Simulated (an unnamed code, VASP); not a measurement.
## AlNi in VASP and in the unnamed code

```
Al Ni
1.0
     0.00000   -2.89272    0.00000
     0.00000    0.00000   -2.89272
     9.87817    0.00000    0.00000
Al Ni
3 3
Direct
  0.00000 0.00000 0.65889
  0.00000 0.00000 0.07321
  0.00000 0.00000 0.36605
  0.50000 0.50000 0.80531
  0.50000 0.50000 0.21963
  0.50000 0.50000 0.51247
```

Alike in both runs: task single point; functional PBE; k mesh 15 × 15 × 5; occupations gaussian, width 0.15 eV; no spin polarisation.

```csv
,VASP,unnamed code
version,VASP 6.6.1,unnamed code
potentials or method,"VASP PAW PBE potentials, release 64 (Al, Ni)","scalar-relativistic, plane waves, PAW"
plane-wave cutoff (eV),520,520
valence electrons in the cell,39,63
```

```csv
,VASP,unnamed code,unnamed code less VASP
gap on the k mesh at the Fermi level (eV),none,none,-
pressure (GPa),-6.5,-6.6,-0.13
"traceless stress, the component that is largest in VASP (GPa)",-1.66,-1.64,+0.021
rms of the force components (eV/Å),0.322,0.322,+0.0004
```

Atom by atom the forces differ by 0.003 eV/Å (rms over components). A gap of «none» marks a metal or a gap that the smearing closes. With one functional, cell and mesh, what is left measures potentials, basis and numerics. VASP's potentials hold 39 valence electrons a cell and the unnamed code's 63, so a difference there can come from the potentials and not from the codes.

How long it took:

- unnamed code: 9.9 s of wall time on 4 threads of an Intel Xeon Gold 6455B (Sapphire Rapids), started by `dft run input.yaml --threads 4 --pin off --max-ram 8192MiB --backend cpu --events-out ev --progress --plain --runs-dir out`.

Each run was timed once on a shared host, so it is rough. A run may also have computed things that aren't shown. The unnamed code was a development build.
